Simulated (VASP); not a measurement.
The system is Ga2SbN.

```
N Ga Sb
1.0
     3.57961    0.00000    0.00000
     0.00000    3.57961    0.00000
     0.00000    0.00000    5.89437
N Ga Sb
1 2 1
Direct
  0.00000 0.00000 0.00000
  0.00000 0.50000 0.83749
  0.50000 0.00000 0.16251
  0.50000 0.50000 0.50000
```

Base run:

```yaml
Program: VASP 6.6.1
Functional: PBE
Potentials_or_basis: VASP PAW PBE potentials, release 64 (N, Ga_d, Sb)
Cutoff: 600 eV
k_mesh: 6 × 6 × 4
Occupations: methfessel-paxton, width 0.001 eV
Spin: no spin polarisation
```

Its results: band gap on the k mesh zero (bands 18 and 19 overlap by 1.83 eV); pressure 3.0 GPa; largest force 0.009 eV/Å.

**Question.** The run is repeated on the same cell with these changes: functional from PBE to PBEsol; occupations from methfessel-paxton, width 0.001 eV to fermi-dirac, width 0.02 eV. What comes out?

**Answer.** Band gap on the k mesh zero (bands 18 and 19 overlap by 1.86 eV); pressure -0.7 GPa; largest force 0.043 eV/Å.

Caveats: spin-orbit coupling is left out, which moves the levels of the heavy elements; the PAW data sets were made with another functional, which shifts forces and pressure a little (at least some runs).

Wall-clock times with 4 atoms in the input: PBE single point, 2.2 min; PBEsol single point, 2.3 min. They ran on one MPI rank of Intel Xeon 8481C. Launch command: `mpirun -np 1 vasp_std > vasp.out`. Each time covers all that its run computed. The hosts were shared with other jobs, which can slow a run.
